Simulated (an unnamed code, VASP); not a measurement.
# One calculation of MgO, two programs

INCAR

```
SYSTEM = MgO
PREC = Accurate
ENCUT = 840
EDIFF = 1E-7
ISMEAR = -1
SIGMA = 0.05
LREAL = .FALSE.
LASPH = .TRUE.
NELM = 120
ALGO = Normal
ISIF = 3
LWAVE = .FALSE.
LCHARG = .FALSE.
GGA = PE
IBRION = 2
NSW = 100
EDIFFG = -0.005
GGA_COMPAT = .FALSE.
NELMIN = 4
```

KPOINTS

```
Automatic mesh
0
G
  16 16 16
  0 0 0
```

The input POSCAR:

```
MgO
1.0
    0.0000000000      2.2322827293      2.2322827293
    2.2322827293      0.0000000000      2.2322827293
    2.2322827293      2.2322827293      0.0000000000
Mg O
1 1
Direct
    0.0000000000      0.0000000000      0.0000000000
    0.5000000000      0.5000000000      0.5000000000
```

Input for the unnamed code:

```yaml
crystal:
  lattice:
    - [0.0, 2.2322827293, 2.2322827293]
    - [2.2322827293, 0.0, 2.2322827293]
    - [2.2322827293, 2.2322827293, 0.0]
  atoms:
    - { symbol: Mg, position: [0.0, 0.0, 0.0] }
    - { symbol: O, position: [0.5, 0.5, 0.5] }
kpoints:
  mp_grid: { grid: [16, 16, 16] }
scf:
  occupations: { method: fermi_dirac, width: 0.05 }
hamiltonian:
  xc: pbe
  pseudopotentials: { kind: paw }
output:
  forces: true
  stress: true
relax:
  f_tol: 0.005
  max_steps: 80
  cell: {}
```

Alike in both runs: task relaxation of cell and atoms; functional PBE; k mesh 16 × 16 × 16; occupations fermi-dirac, width 0.05 eV; no spin polarisation.

|  | VASP | unnamed code |
| --- | --- | --- |
| version | VASP 6.6.1 | unnamed code |
| potentials or method | VASP PAW PBE potentials, release 64 (Mg_sv, O) | PAW with the unnamed code's default frozen-core files, scalar-relativistic |
| plane-wave cutoff (eV) | 840 | 420 |
| valence electrons in the cell | 16 | 16 |

|  | VASP | unnamed code | unnamed code less VASP |
| --- | --- | --- | --- |
| relaxed volume (Å³/atom) | 9.64 | 9.62 | -0.019 |
| relaxed length of the cell vector where the two differ most in proportion (Å) | 3.010 | 3.008 | -0.0020 |
